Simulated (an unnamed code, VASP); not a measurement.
# One calculation of LaBi, two programs

Contents of POSCAR:

```
LaBi
1.0
    0.0000000000      3.2938600000      3.2938600000
    3.2938600000      0.0000000000      3.2938600000
    3.2938600000      3.2938600000      0.0000000000
La Bi
1 1
Direct
    0.0000000000      0.0000000000      0.0000000000
    0.5000000000      0.5000000000      0.5000000000
```

File INCAR.step1:

```
ALGO = Normal
EDIFF = 1E-5
ENCUT = 550
GGA = PE
GGA_COMPAT = F
ISMEAR = -1
LASPH = T
LCHARG = F
LMAXMIX = 6
LREAL = F
LWAVE = T
NBANDS = 20
NELM = 200
PREC = Accurate
SIGMA = 0.1
```

Contents of INCAR.step2:

```
ALGO = Normal
EDIFF = 1E-6
ENCUT = 550
GGA_COMPAT = F
ISIF = 2
ISMEAR = -1
ISTART = 1
LASPH = T
LCHARG = F
LMAXMIX = 6
LMIXTAU = T
LREAL = F
LWAVE = F
METAGGA = R2SCAN
NBANDS = 20
NELM = 200
PREC = Accurate
SIGMA = 0.1
```

Contents of KPOINTS:

```
k-points
0
Gamma
  5 5 5
```

Input for the unnamed code:

```yaml
crystal:
  lattice:
    - [0.0, 3.29386, 3.29386]
    - [3.29386, 0.0, 3.29386]
    - [3.29386, 3.29386, 0.0]
  atoms:
    - { symbol: La, position: [0.0, 0.0, 0.0] }
    - { symbol: Bi, position: [0.5, 0.5, 0.5] }
  symmetry: { tolerance: 0.0003 }
kpoints:
  mp_grid: { grid: [5, 5, 5], shift: [0, 0, 0] }
magnetization:
  spin_polarized: false
scf:
  occupations: { method: fermi_dirac }
  initial_density: { chi_scale: 0.1 }
hamiltonian:
  pseudopotentials: { kind: paw }
  xc: r2scan
basis:
  ecutwfc: 500
output:
  forces: true
  stress: true
  eigenvalues: true
```

Alike in both runs: task single point; functional r2SCAN; k mesh 5 × 5 × 5; no spin polarisation.

|  | VASP | unnamed code |
| --- | --- | --- |
| version | VASP 6.6.1 | unnamed code |
| potentials or method | VASP PAW PBE potentials, release 64 (La, Bi_d) | PAW plane waves |
| plane-wave cutoff (eV) | 550 | 500 |
| occupations | fermi-dirac, width 0.1 eV | fermi-dirac |
| valence electrons in the cell | 26 | 26 |

VASP gave:

| Property | Result |
| --- | --- |
| gap on the k mesh at the Fermi level (eV) | none |
| pressure (GPa) | 1.7 |

Q: What did the unnamed code give for the same quantities?

A: gap on the k mesh at the Fermi level (eV): none; pressure (GPa): 1.9.

VASP's potentials were made for PBE, not for r2SCAN. A gap of «none» marks a metal or a gap that the smearing closes.

Neither program's run includes spin-orbit coupling.

Run times:

- unnamed code: 2.1 s of wall time on 1 thread of an Intel Xeon 6975P-C (Granite Rapids), started by `dft run input.yaml --threads 1 --pin off --max-ram 2560MiB --backend cpu --events-out ev --progress --plain --runs-dir out`.

Each time is that of a single run on a host shared with other jobs, which can slow it. A run may also have computed things that aren't shown. The unnamed code was a development build.
